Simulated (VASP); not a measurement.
A run of VASP 6.6.1 is set up as follows.

INCAR

```
PREC = Accurate ; ENCUT = 520
EDIFF = 1E-7 ; ISMEAR = 0
SIGMA = 0.05 ; LREAL = F
LASPH = T ; NELM = 150
ALGO = Normal ; ISIF = 2
LWAVE = F ; LCHARG = T
ISPIN = 2 ; MAGMOM = 2 2 0 0
LORBIT = 11 ; LMAXMIX = 6
GGA = PS ; LELF = T
LVHAR = T ; NBANDS = 31
```

The input KPOINTS:

```
regular mesh
0
Gamma
  6 6 4
```

File POSCAR:

```
PaS
1.0
    4.4277839943      0.0000000000      0.0000000000
   -2.2138919971      3.8345734216      0.0000000000
    0.0000000000      0.0000000000      6.1712468824
Pa S
2 2
Direct
    0.3333333333      0.6666666667      0.2500000000
    0.6666666667      0.3333333333      0.7500000000
    0.0000000000      0.0000000000      0.0000000000
    0.0000000000      0.0000000000      0.5000000000
```

Potentials or basis: VASP PAW PBE potentials, release 64 (Pa, S).

The run is started by

```sh
$ cat potpaw_PBE.64/Pa/POTCAR potpaw_PBE.64/S/POTCAR > POTCAR
$ mpirun -np 1 vasp_std > vasp.out
```

(1) Estimate the net moment.

(2) What does it give for the pressure?

(3) What does it give for the site moments?

Answers

(1) 2.97 μB per cell.

(2) -17.9 GPa.

(3) Pa +1.18; S -0.03 μB.

Caveat: the stress differs along the axes, from -23 to -8 GPa; the PAW data sets were made with another functional, which shifts forces and pressure a little.

Run time: the PBEsol single point behind this (4 atoms in its input) took 75 s (wall time) on one MPI rank of Intel Xeon 6975P-C (Granite Rapids). The host was shared, so the time is rough.
